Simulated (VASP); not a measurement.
# NaI (Fm-3m) in VASP: a series of runs

Runs on NaI. Level: LDA. Tasks: single point, relaxation of cell and atoms.

Everything below comes from runs of VASP 6.6.1. Logs are shortened: lines on timing, memory, paths and dates and some standing lists are left out, and cuts for length are marked.

## (1) The cell of the first run

Symmetry: Fm-3m, No. 225, cubic system. Conventional cell: a = 6.260 Å, b = 6.260 Å, c = 6.260 Å, α = 90.00°, β = 90.00°, γ = 90.00°. Within 4.1 Å of Na (site symmetry m-3m) lie 6 I at 3.13 Å. I (site symmetry m-3m) has 6 Na at 3.13 Å within 4.1 Å.

## (2) Single point, LDA

File INCAR:

```
SYSTEM = NaI
ALGO = Normal
EDIFF = 1E-6
ENCUT = 500
GGA_COMPAT = .FALSE.
ISIF = 2
ISMEAR = 0
LASPH = .TRUE.
LCHARG = .TRUE.
LELF = .TRUE.
LREAL = .FALSE.
LVHAR = .TRUE.
LWAVE = .FALSE.
NBANDS = 14
NELM = 120
PREC = Accurate
SIGMA = 0.01
```

File KPOINTS:

```
k-points
0
G
  8 8 8
  0 0 0
```

File POSCAR:

```
NaI
1.0
    0.0000000000      3.1301350737      3.1301350737
    3.1301350737      0.0000000000      3.1301350737
    3.1301350737      3.1301350737      0.0000000000
Na I
1 1
Direct
    0.0000000000      0.0000000000      0.0000000000
    0.5000000000      0.5000000000      0.5000000000
```

Potentials or basis: VASP PAW LDA potentials, release 64 (Na_pv, I).

Started as:

```console
$ cat potpaw_LDA.64/Na_pv/POTCAR potpaw_LDA.64/I/POTCAR > POTCAR
$ mpirun -np 1 vasp_std > vasp.out
```

OUTCAR:

```text
SYSTEM = NaI
   EDIFF = 1E-6
   ENCUT = 500
   ISIF = 2
   ISMEAR = 0
   LASPH = .TRUE.
   LREAL = .FALSE.
   NELM = 120
   PREC = Accurate

 ion  position               nearest neighbor table
   1  0.000  0.000  0.000-   2 3.13   2 3.13   2 3.13   2 3.13   2 3.13   2 3.13
   2  0.500  0.500  0.500-   1 3.13   1 3.13   1 3.13   1 3.13   1 3.13   1 3.13

  LATTYP: Found a face centered cubic cell.
 ALAT       =     6.2602701474

  Lattice vectors:

 A1 = (   0.0000000000,   3.1301350737,   3.1301350737)
 A2 = (   3.1301350737,   0.0000000000,   3.1301350737)
 A3 = (   3.1301350737,   3.1301350737,   0.0000000000)

Analysis of symmetry for initial positions (statically):
=====================================================================
 Subroutine PRICEL returns:
 Original cell was already a primitive cell.

 Routine SETGRP: Setting up the symmetry group for a
 face centered cubic supercell.

 Subroutine GETGRP returns: Found 48 space group operations
 (whereof 48 operations were pure point group operations)
 out of a pool of 48 trial point group operations.

The static configuration has the point symmetry O_h .

Analysis of symmetry for dynamics (positions and initial velocities):
=====================================================================
 Subroutine PRICEL returns:
 Original cell was already a primitive cell.

 Routine SETGRP: Setting up the symmetry group for a
 face centered cubic supercell.

 Subroutine GETGRP returns: Found 48 space group operations
 (whereof 48 operations were pure point group operations)
 out of a pool of 48 trial point group operations.

The dynamic configuration has the point symmetry O_h .

 Subroutine INISYM returns: Found 48 space group operations
 (whereof 48 operations are pure point group operations),
 and found     1 'primitive' translations

----------------------------------------------------------------------------------------

                                     Primitive cell

  volume of cell :      61.3365

  direct lattice vectors                    reciprocal lattice vectors
     0.000000000  3.130135074  3.130135074    -0.159737516  0.159737516  0.159737516
     3.130135074  0.000000000  3.130135074     0.159737516 -0.159737516  0.159737516
     3.130135074  3.130135074  0.000000000     0.159737516  0.159737516 -0.159737516

  length of vectors
     4.426679473  4.426679473  4.426679473     0.276673493  0.276673493  0.276673493

  position of ions in fractional coordinates (direct lattice)
     0.000000000  0.000000000  0.000000000
     0.500000000  0.500000000  0.500000000

  ion indices of the primitive-cell ions
   primitive index   ion index
                 1           1
                 2           2

----------------------------------------------------------------------------------------

 KPOINTS: k-points

Automatic generation of k-mesh.
 Grid dimensions read from file:
 generate k-points for:    8    8    8

 Generating k-lattice:

  Cartesian coordinates                     Fractional coordinates (reciprocal lattice)
    -0.019967189  0.019967189  0.019967189     0.125000000  0.000000000  0.000000000
     0.019967189 -0.019967189  0.019967189     0.000000000  0.125000000  0.000000000
     0.019967189  0.019967189 -0.019967189     0.000000000  0.000000000  0.125000000

  Length of vectors
     0.034584187  0.034584187  0.034584187

  Shift w.r.t. Gamma in fractional coordinates (k-lattice)
     0.000000000  0.000000000  0.000000000

 Subroutine IBZKPT returns following result:
 ===========================================

 Found     29 irreducible k-points:

 Following reciprocal coordinates:
            Coordinates               Weight
  0.000000  0.000000  0.000000      1.000000
  0.125000  0.000000  0.000000      8.000000
  0.250000  0.000000  0.000000      8.000000
  0.375000  0.000000  0.000000      8.000000
  0.500000  0.000000  0.000000      4.000000
  0.125000  0.125000  0.000000      6.000000
[... 16 lines left out ...]
  0.500000  0.250000  0.125000     48.000000
 -0.375000  0.250000  0.125000     24.000000
 [... further k-points ...]
   k-points           NKPTS =     29   k-points in BZ     NKDIM =     29   number of bands    NBANDS=     14
   number of dos      NEDOS =    301   number of ions     NIONS =      2
   total plane-waves  NPLWV =  32768
   dimension x,y,z NGX =    32 NGY =   32 NGZ =   32
   dimension x,y,z NGXF=    64 NGYF=   64 NGZF=   64
   ions per type =               1   1
   NGX,Y,Z   is equivalent  to a cutoff of  12.02, 12.02, 12.02 a.u.
   NGXF,Y,Z  is equivalent  to a cutoff of  24.04, 24.04, 24.04 a.u.
 SYSTEM =  NaI
   PREC   = accura    normal or accurate (medium, high low for compatibility)
   ISTART =      0    job   : 0-new  1-cont  2-samecut
   ICHARG =      2    charge: 1-file 2-atom 10-const
   ISPIN  =      1    spin polarized calculation?
   LNONCOLLINEAR =      F non collinear calculations
   LSORBIT =      F    spin-orbit coupling
   LASPH  =      T    aspherical Exc in radial PAW
   ENCUT  =  500.0 eV  36.75 Ry    6.06 a.u.   8.07  8.07  8.07*2*pi/ulx,y,z
   NELM   =    120;   NELMIN=  2; NELMDL= -5     # of ELM steps
   EDIFF  = 0.1E-05   stopping-criterion for ELM
   LREAL  =      F    real-space projection
   EDIFFG = 0.1E-04   stopping-criterion for IOM
   NSW    =      0    number of steps for IOM
   IBRION =     -1    ionic relax: 0-MD 1-quasi-New 2-CG
   NFREE  =      0    steps in history (QN), initial steepest desc. (CG)
   ISIF   =      2    stress and relaxation
   ISYM   =      2    0-nonsym 1-usesym 2-fastsym
   POTIM  = 0.5000    time-step for ionic-motion
   TEBEG  =    0.0;   TEEND  =   0.0 temperature during run
   PSTRESS=    0.0 pullay stress
   NELECT =      14.0000    total number of electrons
   NUPDOWN=      -1.0000    fix difference up-down
   EMIN   =  10.00;   EMAX   =-10.00  energy-range for DOS
   EFERMI =   0.00;   METHOD = LEGACY
   ISMEAR =     0;   SIGMA  =   0.01  broadening in eV -4-tet -1-fermi 0-gaus
   EFERMI_NEDOS =   21; number of points for ismear=-14 and -15
   IALGO  =     38    algorithm
   IMIX   =      4    mixing-type and parameters
     AMIX     =   0.40;   BMIX     =  1.00
     AMIX_MAG =   1.60;   BMIX_MAG =  1.00
  volume/ion in A,a.u.               =      30.67       206.96
  Fermi-wavevector in a.u.,A,eV,Ry     =   1.000486  1.890645 13.619059  1.000973
  Thomas-Fermi vector in A             =   2.132846
   LORBIT       =      0    0 simple, 1 ext, 2 COOP (PROOUT), +10 PAW based schemes
   GGA     = CA    functional components
   LHFCALC =     F    Hartree Fock is set to
   AEXX    =    0.0000 exact exchange contribution
   IVDW    =     0    specifies the selected vdW correction
   LEPSILON=     F    determine dielectric tensor
   LRPA    =     F    only Hartree local field effects (RPA)
 non-spin polarized calculation
 Gauss-broadening in eV      SIGMA  =   0.01
  energy-cutoff  :      500.00
  volume of cell :       61.34
 maximum number of plane-waves:      1588
   NGX = 17   NGY = 17   NGZ = 17

 number of electron      14.0000004 magnetization

 Free energy of the ion-electron system (eV)
  ---------------------------------------------------
  ext. energy  EPLUGINS =         0.00000000
  ---------------------------------------------------
  free energy    TOTEN  =        -6.01706030 eV

  energy without entropy =       -6.01706030  energy(sigma->0) =       -6.01706030

 E-fermi :   1.4273     XC(G=0):  -8.5062

 val. band max:        1.3684051374   @ k =   0.0000   0.0000   0.0000
 cond. band min:       5.0021699341   @ k =   0.0000   0.0000   0.0000
 fundamental gap:      3.6337647967
 Fermi energy:         1.4272968835

 k-point     1 :       0.0000    0.0000    0.0000
  band No.  band energies     occupation
      1     -20.9384      2.00000
      2     -20.9384      2.00000
      3     -20.9384      2.00000
      4      -9.9987      2.00000
      5       1.3684      2.00000
      6       1.3684      2.00000
      7       1.3684      2.00000
      8       5.0022      0.00000
      9       9.1597      0.00000
     10       9.1597      0.00000
     11       9.1597      0.00000
     12      11.1963      0.00000
     13      11.1963      0.00000
     14      11.6271      0.00000

 k-point     2 :       0.1250    0.0000    0.0000
  band No.  band energies     occupation
      1     -20.9399      2.00000
      2     -20.9386      2.00000
      3     -20.9386      2.00000
      4      -9.9413      2.00000
      5       0.7983      2.00000
      6       1.3114      2.00000
      7       1.3114      2.00000
      8       5.5890      0.00000
      9       8.7827      0.00000
     10       9.3353      0.00000
     11       9.3353      0.00000
     12      10.7323      0.00000
     13      10.7323      0.00000
     14      12.3203      0.00000

 k-point     3 :       0.2500    0.0000    0.0000
  band No.  band energies     occupation
      1     -20.9433      2.00000
      2     -20.9387      2.00000
      3     -20.9387      2.00000
      4      -9.7957      2.00000
      5      -0.1998      2.00000
      6       1.1812      2.00000
      7       1.1812      2.00000
      8       6.2892      0.00000
      9       8.9261      0.00000
     10       9.2618      0.00000
     11       9.2618      0.00000
     12      10.9399      0.00000
     13      10.9399      0.00000
     14      11.8430      0.00000
[... 324 lines left out ...]
 k-point    23 :       0.5000    0.2500    0.1250
  band No.  band energies     occupation
      1     -20.9454      2.00000
      2     -20.9411      2.00000
      3     -20.9395      2.00000
      4      -9.5683      2.00000
      5      -0.7766      2.00000
      6       0.3305      2.00000
      7       0.8421      2.00000
      8       7.3669      0.00000
      9       7.8931      0.00000
     10       8.7693      0.00000
     11       9.9477      0.00000
     12      11.7366      0.00000
     13      13.5573      0.00000
     14      13.8902      0.00000

 k-point    24 :      -0.3750    0.2500    0.1250
  band No.  band energies     occupation
      1     -20.9462      2.00000
      2     -20.9412      2.00000
      3     -20.9398      2.00000
      4      -9.5150      2.00000
      5      -0.9443      2.00000
      6       0.2353      2.00000
      7       0.7604      2.00000
      8       7.4166      0.00000
      9       7.6146      0.00000
     10       9.6753      0.00000
     11       9.8308      0.00000
     12      11.9540      0.00000
     13      13.0638      0.00000
     14      14.2096      0.00000

 [... further k-points ...]

------------------------ aborting loop because EDIFF is reached ----------------------------------------

  FORCE on cell =-STRESS in cart. coord.  units (eV):
  Direction    XX          YY          ZZ          XY          YZ          ZX
  --------------------------------------------------------------------------------------
  -------------------------------------------------------------------------------------
  Total        0.0095633      0.0095633      0.0095633      0.0000000      0.0000000      0.0000000
  in kB        0.2498050      0.2498050      0.2498050      0.0000000      0.0000000      0.0000000
  external PRESSURE =       0.2498050 kB  Pullay stress =       0.0000000 kB

 VOLUME and BASIS-vectors are now :
 -----------------------------------------------------------------------------
  energy-cutoff  :      500.00
  volume of cell :       61.34
      direct lattice vectors                 reciprocal lattice vectors
     0.000000000  3.130135074  3.130135074    -0.159737516  0.159737516  0.159737516
     3.130135074  0.000000000  3.130135074     0.159737516 -0.159737516  0.159737516
     3.130135074  3.130135074  0.000000000     0.159737516  0.159737516 -0.159737516

 POSITION                                       TOTAL-FORCE (eV/Angst)
 -----------------------------------------------------------------------------------
      0.00000      0.00000      0.00000        -0.000000     -0.000000     -0.000000
      3.13014      3.13014      3.13014         0.000000      0.000000      0.000000
 -----------------------------------------------------------------------------------
    total drift:                                0.000000     -0.000000     -0.000000

  FREE ENERGIE OF THE ION-ELECTRON SYSTEM (eV)
  ---------------------------------------------------
  free  energy   TOTEN  =        -6.0170602996 eV

  energy  without entropy=       -6.0170602996  energy(sigma->0) =       -6.01706030
```

Wall time 18 s (1 thread of Intel Xeon (Emerald Rapids), shared host); peak memory 0.16 GiB.

What came out:

| Property | Result |
| --- | --- |
| Free energy | -6.0171 eV |
| Pressure | 0.0 GPa |
| Band gap on the k mesh | 3.63 eV |

Caveat: spin-orbit coupling is left out, which moves the levels of the heavy elements.

(Continued in part 2 of 2.)
